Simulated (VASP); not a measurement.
Here is a VASP 6.6.1 calculation.

Contents of INCAR:

```
PREC = Accurate
ENCUT = 500
EDIFF = 1E-6
ISMEAR = 1
SIGMA = 0.15
LREAL = False
LASPH = True
NELM = 120
ALGO = Normal
ISIF = 2
LWAVE = False
LCHARG = False
GGA = PS
NBANDS = 14
GGA_COMPAT = False
```

Contents of KPOINTS:

```
regular mesh
0
Gamma
  13 13 13
```

Contents of POSCAR:

```
NbH2
1.0
    0.0000000000      2.2815000000      2.2586850000
    2.2815000000      0.0000000000      2.2586850000
    2.2815000000      2.2815000000      0.0000000000
Nb H
1 2
Direct
    0.0000000000      0.0000000000      0.0000000000
    0.2500000000      0.2500000000      0.2500000000
    0.7500000000      0.7500000000      0.7500000000
```

Potentials or basis: VASP PAW PBE potentials, release 64 (Nb_sv, H).

Launch:

```sh
$ cat potpaw_PBE.64/Nb_sv/POTCAR potpaw_PBE.64/H/POTCAR > POTCAR
$ mpirun -np 1 vasp_std > vasp.out
```

(1) Estimate the band gap on the k mesh.

(2) What does it give for the pressure?

Answers

(1) zero (an odd number of electrons rules out a gap without spin polarisation).

(2) -4.2 GPa.

Caveat: the cell stands under tension; the PAW data sets were made with another functional, which shifts forces and pressure a little; an odd number of electrons without spin polarisation forces a metal; a magnetic or distorted state may lie lower.

Cost: the PBEsol single point behind this (3 atoms in its input) took 24 s (wall time) on one MPI rank of Intel Xeon (Emerald Rapids). The host was shared with other jobs.
